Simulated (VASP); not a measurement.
Runs of VASP 6.6.1 on FeNi3. The structure is that of space group Fm-3m (No. 225), or close to it. The cells are those of the table. 

```csv
cell,gap on the mesh (eV),pressure (GPa),moment (μB)
"a = 3.946 Å, angles 60.0°, 4 atoms",none,-9.4,4.39
"a = 3.897 Å, angles 60.0°, 4 atoms",none,-1.7,4.30
"a = 3.846 Å, angles 60.0°, 4 atoms",none,(a),(b)
"a = 3.870 Å, angles 60.0°, 4 atoms",none,3.2,4.25
"a = 3.803 Å, angles 60.0°, 4 atoms",none,17.7,4.10
```

Alike in all rows: task single point; level PBEsol+D3(BJ); potentials or basis VASP PAW PBE potentials, release 64 (Fe, Ni); spin collinear, ferromagnetic start; k mesh 6 × 6 × 6; cutoff (eV) 600; smearing methfessel-paxton 0.3 eV.

**Question.** Fill in the values left out.

**Answer.** (a) 8.0; (b) 4.20.

Caveats: three body term missing; the PAW data sets were made with another functional, which shifts forces and pressure a little; the cell stands under pressure (at least some runs); the cell stands under tension (at least some runs).

A gap of «none» marks levels without a gap at the run's occupations.

Time and hardware: 5 timed runs behind this (PBEsol+D3(BJ) single point; inputs of 4 atoms) needed 27 to 29 s of wall time each (median 29 s), on one MPI rank of AMD EPYC 9R45 (Zen 5). Launch command: `mpirun -np 1 vasp_std > vasp.out`. The hosts were shared with other jobs.
